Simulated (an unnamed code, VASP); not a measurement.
Two plane-wave programs on Cd2SeO

POSCAR

```
Cd2SeO
1.0
    4.0169413262     -0.1182989221      0.0000000000
   -0.1182989221      4.0169413262      0.0000000000
    0.0000000000      0.0000000000      5.3610919832
O Cd Se
1 2 1
Direct
    0.0000000000      0.0000000000      0.0000000000
    0.0000000000      0.5000000000      0.8123140769
    0.5000000000      0.0000000000      0.1876859231
    0.5000000000      0.5000000000      0.5000000000
```

File INCAR.step1:

```
PREC = Accurate
ENCUT = 520
ISMEAR = -1
SIGMA = 0.02
LREAL = F
LASPH = T
NELM = 100
NBANDS = 26
GGA = PE
ALGO = Normal
EDIFF = 1E-4
LWAVE = T
LCHARG = F
```

Contents of INCAR.step2:

```
PREC = Accurate
ENCUT = 520
EDIFF = 1E-6
ISMEAR = -1
SIGMA = 0.02
LREAL = F
LASPH = T
NELM = 100
ALGO = Normal
ISIF = 2
LWAVE = F
LCHARG = T
METAGGA = R2SCAN
LMIXTAU = T
LELF = T
LVHAR = T
NBANDS = 26
ISTART = 1
```

KPOINTS

```
Automatic mesh
0
Gamma
  6 6 6
```

Input for the unnamed code:

```yaml
crystal:
  lattice:
    - [4.0169413262, -0.1182989221, 0.0]
    - [-0.1182989221, 4.0169413262, 0.0]
    - [0.0, 0.0, 5.3610919832]
  atoms:
    - { symbol: O, position: [0.0, 0.0, 0.0] }
    - { symbol: Cd, position: [0.0, 0.5, 0.8123140769] }
    - { symbol: Se, position: [0.5, 0.5, 0.5] }
    - { symbol: Cd, position: [0.5, 0.0, 0.1876859231] }
kpoints:
  mp_grid: { grid: [6, 6, 6] }
  band_path:
    path:
      - [0.0, 0.0, 0.0]
      - [0.0, 0.5, 0.0]
      - [0.5, 0.5, 0.0]
      - [0.0, 0.0, 0.5]
      - [0.0, 0.5, 0.5]
      - [0.5, 0.5, 0.5]
      - [0.0, 0.0, -0.074219]
      - [-0.033854, 0.033854, 0.0]
    npoints: 1
hamiltonian:
  xc: r2scan
scf:
  occupations: { method: fermi_dirac, width: 0.02 }
  n_extra_bands: 5
output:
  forces: true
  stress: true
  eigenvalues: true
  write_density: true
  write_potential: true
  elf: true
  volumetric_format: npy
```

Change from the starting cell: shear_xy strain -5.9%.

Alike in both runs: task single point; functional r2SCAN; k mesh 6 × 6 × 6; occupations fermi-dirac, width 0.02 eV; no spin polarisation.

|  | VASP | unnamed code |
| --- | --- | --- |
| version | VASP 6.6.1 | unnamed code |
| potentials or method | VASP PAW PBE potentials, release 64 (O, Cd, Se) | plane waves, PAW |
| plane-wave cutoff (eV) | 520 | 500 |
| valence electrons in the cell | 36 | 62 |

|  | VASP | unnamed code | unnamed code less VASP |
| --- | --- | --- | --- |
| pressure (GPa) | 0.6 | -0.1 | -0.65 |
| rms of the force components (eV/Å) | 0.020 | 0.002 | -0.0183 |

VASP's potentials were made for PBE, not for r2SCAN. With one functional, cell and mesh, what is left measures potentials, basis and numerics. VASP's potentials hold 36 valence electrons a cell and the unnamed code's 62, so a difference there can come from the potentials and not from the codes.

How long it took:

|  | unnamed code | VASP |
| --- | --- | --- |
| wall time | 4.8 s | not given |
| run on | 4 threads | 1 core |
| processor | not recorded | Intel Xeon Platinum 8124M (Skylake/Cascade Lake) |
| launch command | `dft run input.yaml --threads 4 --pin off --max-ram 3686MiB --backend cpu --events-out ev --progress --plain --runs-dir out` | `mpirun -np 1 vasp_std > vasp.out` |

Each time is that of a single run on a shared host, so it is rough. A time includes anything else that the run computed. The unnamed code was a development build. These times show the scale of the cost.
